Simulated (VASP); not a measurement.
A run of VASP 6.6.1 is set up as follows.

INCAR

```
ALGO = Normal
EDIFF = 1E-6
ENCUT = 520
GGA = PE
ISIF = 2
ISMEAR = 0
LASPH = T
LCHARG = F
LREAL = F
LWAVE = F
NBANDS = 27
NELM = 80
PREC = Accurate
SIGMA = 0.05
```

File KPOINTS:

```
k-points
0
Gamma
  12 12 6
```

File POSCAR:

```
MnS
1.0
    3.4515860431      0.0000000000      0.0000000000
   -1.7257930215      2.9891611967      0.0000000000
    0.0000000000      0.0000000000      6.0125762170
Mn S
2 2
Direct
    0.3333333333      0.6666666667      0.0104739061
    0.6666666667      0.3333333333      0.5104739061
    0.3333333333      0.6666666667      0.3745260939
    0.6666666667      0.3333333333      0.8745260939
```

Potentials or basis: VASP PAW PBE potentials, release 64 (Mn_pv, S).

Launch:

```console
$ cat potpaw_PBE.64/Mn_pv/POTCAR potpaw_PBE.64/S/POTCAR > POTCAR
$ mpirun -np 1 vasp_std > vasp.out
```

(1) Predict the band gap on the k mesh.

(2) What does it give for the pressure?

Answers

(1) zero (band 19 reaches 8.14 eV, above the bottom of band 20 at 6.94 eV).

(2) 0.1 GPa.

Caveat: the run has no spin polarisation; semilocal functionals often make such compounds metallic where correlation or magnetic order opens a gap, which also shifts bond lengths.

Cost: the PBE single point behind this (4 atoms in its input) took 99 s of wall time on one MPI rank of Intel Xeon Platinum 8259CL (Skylake/Cascade Lake). The host was shared with other jobs.
